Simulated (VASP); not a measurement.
# Hf (I4/mmm) in VASP: notebook, part 3 of 3

VASP 6.6.1.

### 5 Electric field gradients, PBEsol (zz strain of +2 %)

Contents of INCAR:

```
PREC = Accurate ; ENCUT = 400
EDIFF = 1E-8 ; ISMEAR = -1
SIGMA = 0.08 ; LREAL = F
LASPH = T ; NELM = 120
ALGO = Normal ; ISIF = 2
LWAVE = F ; LCHARG = F
GGA = PS ; LEFG = T
NBANDS = 11 ; GGA_COMPAT = F
```

Contents of KPOINTS:

```
regular mesh
0
Gamma
  16 16 16
```

Contents of POSCAR:

```
Hf
1.0
   -1.8050000000      1.8050000000      1.8411000000
    1.8050000000     -1.8050000000      1.8411000000
    1.8050000000      1.8050000000     -1.8411000000
Hf
1
Direct
    0.0000000000      0.0000000000      0.0000000000
```

Potentials or basis: VASP PAW PBE potentials, release 64 (Hf_pv).

Command:

```
> cat potpaw_PBE.64/Hf_pv/POTCAR > POTCAR
> mpirun -np 1 vasp_std > vasp.out
```

OUTCAR:

```text
PREC = Accurate
   ENCUT = 400
   EDIFF = 1E-8
   ISMEAR = -1
   LREAL = F
   LASPH = T
   NELM = 120
   ISIF = 2
   GGA = PS

 ion  position               nearest neighbor table
   1  0.000  0.000  0.000-

  LATTYP: Found a body centered tetragonal cell.
 ALAT       =     3.6100000000
 C/A-ratio  =     1.0200000000

  Lattice vectors:

 A1 = (  -1.8050000000,   1.8050000000,   1.8411000000)
 A2 = (   1.8050000000,  -1.8050000000,   1.8411000000)
 A3 = (   1.8050000000,   1.8050000000,  -1.8411000000)

Analysis of symmetry for initial positions (statically):
=====================================================================
 Subroutine PRICEL returns:
 Original cell was already a primitive cell.

 Routine SETGRP: Setting up the symmetry group for a
 body centered tetragonal supercell.

 Subroutine GETGRP returns: Found 16 space group operations
 (whereof 16 operations were pure point group operations)
 out of a pool of 16 trial point group operations.

The static configuration has the point symmetry D_4h.

Analysis of symmetry for dynamics (positions and initial velocities):
=====================================================================
 Subroutine PRICEL returns:
 Original cell was already a primitive cell.

 Routine SETGRP: Setting up the symmetry group for a
 body centered tetragonal supercell.

 Subroutine GETGRP returns: Found 16 space group operations
 (whereof 16 operations were pure point group operations)
 out of a pool of 16 trial point group operations.

The dynamic configuration has the point symmetry D_4h.

 Subroutine INISYM returns: Found 16 space group operations
 (whereof 16 operations are pure point group operations),
 and found     1 'primitive' translations

----------------------------------------------------------------------------------------

                                     Primitive cell

  volume of cell :      23.9934

  direct lattice vectors                    reciprocal lattice vectors
    -1.805000000  1.805000000  1.841100000     0.000000000  0.277008310  0.271576775
     1.805000000 -1.805000000  1.841100000     0.277008310  0.000000000  0.271576775
     1.805000000  1.805000000 -1.841100000     0.277008310  0.277008310  0.000000000

  length of vectors
     3.147332078  3.147332078  3.147332078     0.387927246  0.387927246  0.391748909

  position of ions in fractional coordinates (direct lattice)
     0.000000000  0.000000000  0.000000000

  ion indices of the primitive-cell ions
   primitive index   ion index
                 1           1

----------------------------------------------------------------------------------------

 KPOINTS: regular mesh

Automatic generation of k-mesh.
 Grid dimensions read from file:
 generate k-points for:   16   16   16

 Generating k-lattice:

  Cartesian coordinates                     Fractional coordinates (reciprocal lattice)
     0.000000000  0.017313019  0.016973548     0.062500000  0.000000000  0.000000000
     0.017313019  0.000000000  0.016973548     0.000000000  0.062500000  0.000000000
     0.017313019  0.017313019  0.000000000     0.000000000  0.000000000  0.062500000

  Length of vectors
[... 71 lines left out ...]
   EFERMI_NEDOS =   21; number of points for ismear=-14 and -15
   IALGO  =     38    algorithm
   IMIX   =      4    mixing-type and parameters
     AMIX     =   0.40;   BMIX     =  1.00
     AMIX_MAG =   1.60;   BMIX_MAG =  1.00
  volume/ion in A,a.u.               =      23.99       161.92
  Fermi-wavevector in a.u.,A,eV,Ry     =   1.222862  2.310875 20.346047  1.495392
  Thomas-Fermi vector in A             =   2.357994
   LORBIT       =      0    0 simple, 1 ext, 2 COOP (PROOUT), +10 PAW based schemes
   GGA     = PS    functional components
   LHFCALC =     F    Hartree Fock is set to
   AEXX    =    0.0000 exact exchange contribution
   IVDW    =     0    specifies the selected vdW correction
   LEPSILON=     F    determine dielectric tensor
   LRPA    =     F    only Hartree local field effects (RPA)
 non-spin polarized calculation
  energy-cutoff  :      400.00
  volume of cell :       23.99
 maximum number of plane-waves:       450
 NGX is ok and might be reduce to    24

 number of electron      10.0000000 magnetization

 number of electron       9.9999999 magnetization

 Free energy of the ion-electron system (eV)
  ---------------------------------------------------
  ext. energy  EPLUGINS =         0.00000000
  ---------------------------------------------------
  free energy    TOTEN  =       -10.25424672 eV

  energy without entropy =      -10.20873280  energy(sigma->0) =      -10.23148976

 E-fermi :   3.9674     XC(G=0): -11.0763

 val. band max:        3.9672143758   @ k =   0.4375   0.3125   0.1250
 cond. band min:       3.9691437519   @ k =  -0.0625   0.3750   0.0625
 fundamental gap:      0.0019293761
 Fermi energy:         3.9673827765

 k-point     1 :       0.0000    0.0000    0.0000
  band No.  band energies     occupation
      1     -26.0952      2.00000
      2     -26.0949      2.00000
      3     -26.0949      2.00000
      4      -2.8509      2.00000
      5       5.3472      0.00000
      6       5.3472      0.00000
      7       5.5454      0.00000
      8       7.8653      0.00000
      9       8.1373      0.00000
     10      16.7576      0.00000
     11      16.9411      0.00000
[... 309 lines left out ...]
 k-point    24 :      -0.0625    0.0625    0.0000
  band No.  band energies     occupation
      1     -26.1209      2.00000
      2     -26.1038      2.00000
      3     -26.0952      2.00000
      4      -2.7153      2.00000
      5       5.2499      0.00000
      6       5.4786      0.00000
      7       5.5044      0.00000
      8       7.8713      0.00000
      9       7.9873      0.00000
     10      16.9408      0.00000
     11      17.0120      0.00000

 [... further k-points ...]

------------------------ aborting loop because EDIFF is reached ----------------------------------------

  FORCE on cell =-STRESS in cart. coord.  units (eV):
  Direction    XX          YY          ZZ          XY          YZ          ZX
  --------------------------------------------------------------------------------------
  -------------------------------------------------------------------------------------
  Total       -1.6434757     -1.6434757     -1.5096811      0.0000000     -0.0000000     -0.0000000
  in kB     -109.7443315   -109.7443315   -100.8100949      0.0000000     -0.0000000     -0.0000000
  external PRESSURE =    -106.7662526 kB  Pullay stress =       0.0000000 kB

 VOLUME and BASIS-vectors are now :
 -----------------------------------------------------------------------------
  energy-cutoff  :      400.00
  volume of cell :       23.99
      direct lattice vectors                 reciprocal lattice vectors
    -1.805000000  1.805000000  1.841100000     0.000000000  0.277008310  0.271576775
     1.805000000 -1.805000000  1.841100000     0.277008310  0.000000000  0.271576775
     1.805000000  1.805000000 -1.841100000     0.277008310  0.277008310  0.000000000

 POSITION                                       TOTAL-FORCE (eV/Angst)
 -----------------------------------------------------------------------------------
      0.00000      0.00000      0.00000        -0.000000      0.000000      0.000000
 -----------------------------------------------------------------------------------
    total drift:                                0.000000      0.000000      0.000000

  FREE ENERGIE OF THE ION-ELECTRON SYSTEM (eV)
  ---------------------------------------------------
  free  energy   TOTEN  =       -10.2542467157 eV

  energy  without entropy=      -10.2087327954  energy(sigma->0) =      -10.23148976

 Electric field gradients (V/A^2)
---------------------------------------------------------------------
 ion       V_xx      V_yy      V_zz      V_xy      V_xz      V_yz
---------------------------------------------------------------------
   1      -0.525    -0.525     1.050    -0.000    -0.000    -0.000
---------------------------------------------------------------------

 Electric field gradients after diagonalization (V/A^2)
 (convention: |V_zz| > |V_xx| > |V_yy|)
----------------------------------------------------------------------
 ion       V_xx      V_yy      V_zz     asymmetry (V_yy - V_xx)/ V_zz
----------------------------------------------------------------------
   1      -0.525    -0.525     1.050       0.000
----------------------------------------------------------------------

           NMR quadrupolar parameters

 Cq : quadrupolar parameter    Cq=e*Q*V_zz/h
 eta: asymmetry parameters     (V_yy - V_xx)/ V_zz
 Q  : nuclear electric quadrupole moment in mb (millibarn)
----------------------------------------------------------------------
 ion       Cq(MHz)       eta       Q (mb)
----------------------------------------------------------------------
   1       0.003       0.000       1.000
----------------------------------------------------------------------
```

OSZICAR:

```text
N       E                     dE             d eps       ncg     rms          rms(c)
DAV:   1     0.977989710176E+01    0.97799E+01   -0.49416E+03  7806   0.676E+02
DAV:   2    -0.102668054026E+02   -0.20047E+02   -0.19379E+02  9527   0.136E+02
DAV:   3    -0.106857511558E+02   -0.41895E+00   -0.41413E+00  9498   0.140E+01
DAV:   4    -0.106876070098E+02   -0.18559E-02   -0.18555E-02  8711   0.115E+00
DAV:   5    -0.106876199447E+02   -0.12935E-04   -0.12935E-04  9756   0.826E-02    0.439E+01
DAV:   6    -0.103594867263E+02    0.32813E+00   -0.28085E-01  8512   0.373E+00    0.251E+01
DAV:   7    -0.102586410791E+02    0.10085E+00   -0.35106E-01  8803   0.403E+00    0.108E+00
DAV:   8    -0.102542524985E+02    0.43886E-02   -0.23937E-02  8482   0.109E+00    0.141E-01
DAV:   9    -0.102542434414E+02    0.90571E-05   -0.34516E-04  9793   0.161E-01    0.512E-02
DAV:  10    -0.102542471746E+02   -0.37332E-05   -0.20626E-05  9333   0.335E-02    0.275E-02
DAV:  11    -0.102542467748E+02    0.39982E-06   -0.30655E-06  9199   0.128E-02    0.144E-03
DAV:  12    -0.102542467565E+02    0.18303E-07   -0.43511E-08  9198   0.191E-03    0.148E-03
DAV:  13    -0.102542467137E+02    0.42743E-07   -0.22074E-09  5535   0.392E-04    0.159E-04
DAV:  14    -0.102542467157E+02   -0.19421E-08   -0.22485E-10  4901   0.139E-04
   1 F= -.10254247E+02 E0= -.10231490E+02  d E =-.455139E-01
```

Wall time 46 s (1 thread of Intel Xeon 8481C, shared host); peak memory 0.19 GiB.

What came out:

```
Free energy                             : -10.2542 eV
Pressure                                : -10.7 GPa
Band gap on the k mesh                  : zero (bands 5 and 6 overlap by 2.08 eV)
Largest electric field gradient by atom : Hf +1.1 V/Å²
```

Stress tensor (GPa, compression positive):
```
-10.97   0.00   0.00
  0.00 -10.97   0.00
  0.00   0.00 -10.08
```

Electric field gradients, principal values (V/Å²):
| atom | least | middle | greatest (by size) |
| --- | --- | --- | --- |
| 1 Hf | -0.525 | -0.525 | 1.050 |

Caveat: the cell differs from its parent crystal (zz strain of +2 %); the cell stands under tension; without QUAD_EFG the Cq values of the log hold for a quadrupole moment of 1 mb, not for the nuclei; the PAW data sets were made with another functional, which shifts forces and pressure a little; spin-orbit coupling is left out, which moves the levels of the heavy elements.

### 6 The runs side by side

```tsv
cell	gap on the mesh (eV)	pressure (GPa)
a = 3.106 Å, angles 108.9, 108.9, 110.6°, 1 atom	none	-7.7
a = 3.137 Å, angles 109.7, 109.7, 108.9°, 1 atom	none	-10.0
a = 3.147 Å, angles 110.0, 110.0, 108.4°, 1 atom	none	-10.7
```

Alike in all rows: task electric field gradients; level PBEsol; potentials or basis VASP PAW PBE potentials, release 64 (Hf_pv); no spin polarisation; k mesh 16 × 16 × 16; cutoff (eV) 400; smearing fermi-dirac 0.08 eV.

Caveats: the cell stands under tension; the PAW data sets were made with another functional, which shifts forces and pressure a little; spin-orbit coupling is left out, which moves the levels of the heavy elements.

Absolute energies hang on the potentials; compare differences alone.
